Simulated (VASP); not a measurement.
The system is TmH3.

```xyz
4
Lattice="3.6621 0.0000 0.0000 0.0000 3.6621 0.0000 0.0000 0.0000 3.6621" Properties=species:S:1:pos:R:3 pbc="T T T"
Tm    0.0000    0.0000    0.0000
H     1.8310    1.8310    0.0000
H     1.8310    0.0000    1.8310
H     0.0000    1.8310    1.8310
```

The cell was generated, and may not be a known phase.

* Program: VASP 6.6.1
* Task: relaxation of cell and atoms
* Functional: PBE
* Potentials or basis: VASP PAW PBE potentials, release 64 (Tm_3, H), 4f in core
* Cutoff: 500 eV
* k mesh: 6 × 6 × 6
* Occupations: gaussian, width 0.1 eV
* Spin: no spin polarisation

At the start: pressure -17.1 GPa; volume 12.28 Å³/atom.

Task: How do energy, volume and symmetry change on relaxing?

Result: Over 4 steps the energy falls by 258.2 meV/atom and the volume is 8.54 Å³/atom (-30.4 %); space group Pm-3m (No. 221, to 0.1 Å) before and after.

The path:
```tsv
step	energy change (eV)	largest force (eV/Å)	pressure (GPa)	volume (Å³)
1	0.0000	0.0000	-17.14	49.11
2	-0.8012	0.0000	-10.99	40.35
3	-1.0230	0.0000	-2.77	35.49
4	-1.0327	0.0000	0.48	34.17
```

Final structure:
```yaml
crystal:
  lattice:
    - [3.24507, 0.00000, 0.00000]
    - [0.00000, 3.24507, 0.00000]
    - [0.00000, 0.00000, 3.24507]
  atoms:
    - { symbol: Tm, position: [0.00000, 0.00000, 0.00000] }
    - { symbol: H, position: [0.50000, 0.50000, 0.00000] }
    - { symbol: H, position: [0.50000, 0.00000, 0.50000] }
    - { symbol: H, position: [0.00000, 0.50000, 0.50000] }
```

Caveat: the volume moved by over 15 % at a fixed basis, so the end points are rough.

Run time: the PBE cell relaxation behind this (4 atoms in its input) took 73 s of wall time on one MPI rank of Intel Xeon 8259CL. Launch command: `mpirun -np 1 vasp_std > vasp.out`. The host was shared, so the time is rough.
